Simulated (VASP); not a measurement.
Si4S:

```
Si S
1.0
    -2.78288    2.78288    2.78288
     2.78288   -2.78288    2.78288
     2.78288    2.78288   -2.78288
Si S
4 1
Direct
  0.00000 0.00000 0.50000
  0.00000 0.50000 0.00000
  0.50000 0.00000 0.00000
  0.50000 0.50000 0.50000
  0.00000 0.00000 0.00000
```

The cell was generated, and may not be a known phase.

* Program: VASP 6.6.1
* Task: relaxation of cell and atoms
* Functional: PBE
* Potentials or basis: VASP PAW PBE potentials, release 64 (Si, S)
* Cutoff: 500 eV
* k mesh: 4 × 4 × 4
* Occupations: gaussian, width 0.2 eV
* Spin: no spin polarisation

At the start: pressure 5.9 GPa; volume 17.24 Å³/atom.

Where does the relaxation end?

Over 3 steps the energy falls by 24.3 meV/atom and the volume is 18.65 Å³/atom (+8.2 %); space group Im-3m (No. 229, to 0.1 Å) before and after.

Step by step:
```
step  energy change (eV)  largest force (eV/Å)  pressure (GPa)  volume (Å³)
   1              0.0000                0.0000            5.88        86.21
   2             -0.1192                0.0000           -0.73        94.34
   3             -0.1217                0.0000            0.01        93.24
```

Final structure:
```
Si S
1.0
    -2.85661    2.85661    2.85661
     2.85661   -2.85661    2.85661
     2.85661    2.85661   -2.85661
Si S
4 1
Direct
  0.00000 0.00000 0.50000
  0.00000 0.50000 0.00000
  0.50000 0.00000 0.00000
  0.50000 0.50000 0.50000
  0.00000 0.00000 0.00000
```

Caveat: the k points lie up to 0.39 Å⁻¹ apart in the final cell, too coarse for converged energies and pressures of a metal.

Timing: the PBE cell relaxation behind this (5 atoms in its input) took 22 s of wall time on one MPI rank of Intel Xeon 8481C. Launch command: `mpirun -np 1 vasp_std > vasp.out`. The host was shared, so the time is rough.
